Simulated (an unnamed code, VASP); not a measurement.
**SiHC in VASP and in the unnamed code**

```
Si H C
1.0
     3.02178   -1.57918    0.00000
     3.02178    1.57918    0.00000
    -1.24222    0.00000    5.31798
Si H C
2 2 2
Direct
  0.05898 0.05898 0.12558
  0.71836 0.71836 0.67965
  0.35844 0.35844 0.43935
  0.96996 0.96996 0.74741
  0.70715 0.70715 0.02582
  0.18711 0.18711 0.48219
```

Change from the starting cell: the structure that the rattled cell fell into.

Alike in both runs: task relaxation of cell and atoms; functional PBE; k mesh 10 × 10 × 6; occupations gaussian, width 0.02 eV; no spin polarisation.

|  | VASP | unnamed code |
| --- | --- | --- |
| version | VASP 6.6.1 | unnamed code |
| potentials or method | VASP PAW PBE potentials, release 64 (Si, H, C), cutoff 600 eV | scalar-relativistic, plane waves, PAW |
| valence electrons in the cell | 18 | 18 |

The unnamed code gave:

| Quantity | Value |
| --- | --- |
| gap on the k mesh at the Fermi level, each at its own relaxed structure (eV) | 2.22 |
| relaxed volume (Å³/atom) | 8.46 |
| relaxed cell length with the largest relative difference (Å) | 3.410 |

Estimate VASP's values.

gap on the k mesh at the Fermi level, each at its own relaxed structure (eV): 2.22; relaxed volume (Å³/atom): 8.45; relaxed cell length with the largest relative difference (Å): 3.409.

Run times:

- unnamed code: 53 s of wall time on 1 thread of an Intel Xeon at 2.7 GHz, started by `dft run input.yaml --threads 1 --pin off --max-ram 2560MiB --backend cpu --events-out ev --progress --plain --runs-dir out`.

Each time is that of a single run on a host shared with other jobs, which can slow it. The unnamed code's time covers its whole relaxation, of 3 steps. The unnamed code was a development build. These times show the scale of the cost.
